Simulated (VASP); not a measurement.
## TePb (rock salt type): single point with r2SCAN

Crystal: TePb (rock salt type).

```
Pb Te
1.0
     0.00000    3.28500    3.28500
     3.28500    0.00000    3.28500
     3.28500    3.28500    0.00000
Pb Te
1 1
Direct
  0.00000 0.00000 0.00000
  0.50000 0.50000 0.50000
```

* Program: VASP 6.6.1
* Task: single point
* Functional: r2SCAN
* Potentials or basis: VASP PAW PBE potentials, release 64 (Pb_d, Te)
* Cutoff: 520 eV
* k mesh: 6 × 6 × 6
* Occupations: fermi-dirac, width 0.02 eV
* Spin: no spin polarisation

| Item | Value |
| --- | --- |
| Pressure | -0.7 GPa |
| Band gap on the k mesh | 1.12 eV |

Levels at points of the mesh, in eV from the valence-band top:
| k point | band 6 | band 7 | band 8 | band 9 | band 10 | band 11 | band 12 | band 13 | band 14 | band 15 |
| --- | --- | --- | --- | --- | --- | --- | --- | --- | --- | --- |
| (0.00, 0.00, 0.00) | -12.09 | -5.76 | -1.29 | -1.29 | -1.29 | 4.30 | 4.30 | 4.30 | 6.31 | 6.31 |
| (0.50, 0.00, 0.00) | -10.71 | -8.62 | -0.84 | -0.84 | 0.00 | 1.12 | 1.55 | 1.55 | 8.89 | 9.58 |
| (0.50, 0.50, 0.00) | -10.48 | -7.42 | -4.28 | -2.66 | -2.66 | 3.81 | 5.65 | 5.65 | 6.88 | 10.44 |

It took 46 s on 1 thread of Intel(R) Xeon(R) Platinum 8488C (Sapphire Rapids), with other jobs on the host, peak memory 0.22 GiB.

Caveat: the PAW data sets were made with another functional, which shifts forces and pressure a little; spin-orbit coupling is left out, which moves the levels of the heavy elements. A k mesh can miss the band edges.
